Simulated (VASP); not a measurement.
The system is Mg4Ge3N.

```
Mg Ge N
1.0
     3.70000    0.00000    0.00000
    -1.85000    3.20429    0.00000
     0.00000    0.00000   10.95000
Mg Ge N
4 3 1
Direct
  0.66667 0.33333 0.90000
  0.33333 0.66667 0.10000
  0.66667 0.33333 0.63000
  0.33333 0.66667 0.37000
  0.00000 0.00000 0.50000
  0.66667 0.33333 0.23500
  0.33333 0.66667 0.76500
  0.00000 0.00000 0.00000
```

- Program: VASP 6.6.1
- Task: relaxation of cell and atoms
- Functional: PBE
- Potentials or basis: VASP PAW PBE potentials, release 64 (Mg, Ge_d, N)
- Cutoff: 600 eV
- k mesh: 5 × 5 × 2
- Occupations: gaussian, width 0.2 eV
- Spin: no spin polarisation

At the start: pressure 10.7 GPa; volume 16.23 Å³/atom.

Task: How do energy, volume and symmetry change on relaxing?

Result: Over 29 steps the energy falls by 509.0 meV/atom and the volume is 17.48 Å³/atom (+7.7 %); space group P-3m1 (No. 164, to 0.1 Å) before and after.

Step by step:
```csv
step,energy change (eV),largest force (eV/Å),pressure (GPa),volume (Å³)
1,0.0000,2.3496,10.75,129.82
2,-0.9558,0.9557,-1.35,151.34
3,-0.9587,0.9019,-1.77,152.65
4,-1.1634,0.6046,-1.11,150.39
5,-1.6463,0.7115,1.69,143.27
6,0.1549,6.2400,17.20,127.66
7,-1.6387,1.3775,2.83,141.53
8,-1.7162,1.5205,2.89,141.37
9,-1.9183,2.0195,3.36,140.76
10,-2.1864,3.2890,4.96,138.93
11,-0.9813,7.2570,13.85,133.06
12,-2.1263,3.9390,5.99,138.20
13,-2.3604,4.0314,5.45,139.01
14,-2.7812,4.3128,4.50,140.97
15,-2.8013,4.4062,4.45,141.60
16,-3.1129,3.6955,2.76,143.21
17,-3.6826,1.6696,-1.53,148.10
18,-3.4185,1.1741,-7.39,158.22
19,-3.7780,0.5634,-4.23,151.96
20,-3.7836,0.5896,-3.75,151.20
21,-3.8638,0.5590,-3.00,148.72
22,-4.0015,0.4449,-0.44,141.44
23,-4.0113,0.3958,0.68,138.86
24,-4.0260,0.3194,0.51,139.11
25,-4.0462,0.2332,-0.03,139.84
26,-4.0553,0.2004,-0.03,139.89
27,-4.0687,0.1040,-0.12,140.04
28,-4.0689,0.0903,-0.08,140.06
29,-4.0718,0.0431,0.03,139.84
```

Final structure:
```yaml
crystal:
  lattice:
    - [3.22909, 0.00000, 0.00000]
    - [-1.61454, 2.79647, 0.00000]
    - [0.00000, 0.00000, 15.48551]
  atoms:
    - { symbol: Mg, position: [0.66667, 0.33333, 0.93366] }
    - { symbol: Mg, position: [0.33333, 0.66667, 0.06634] }
    - { symbol: Mg, position: [0.66667, 0.33333, 0.63954] }
    - { symbol: Mg, position: [0.33333, 0.66667, 0.36046] }
    - { symbol: Ge, position: [0.00000, 0.00000, 0.50000] }
    - { symbol: Ge, position: [0.66667, 0.33333, 0.22240] }
    - { symbol: Ge, position: [0.33333, 0.66667, 0.77760] }
    - { symbol: N, position: [0.00000, 0.00000, 0.00000] }
```

Caveat: the k points lie up to 0.45 Å⁻¹ apart in the final cell, too coarse for converged energies and pressures of a metal; a cell axis changed by over 15 % at a fixed basis, so the end point is rough; an odd number of electrons without spin polarisation forces a metal; a magnetic or distorted state may lie lower; the relaxation stopped at a loose force limit of 0.08 eV/Å, so its end isn't a converged minimum.

Time and hardware: the PBE cell relaxation behind this (8 atoms in its input) took 23 min of wall time on one MPI rank of Intel Xeon Platinum 8259CL (Skylake/Cascade Lake). Launch command: `mpirun -np 1 vasp_std > vasp.out`. The host was shared, so the time is rough.
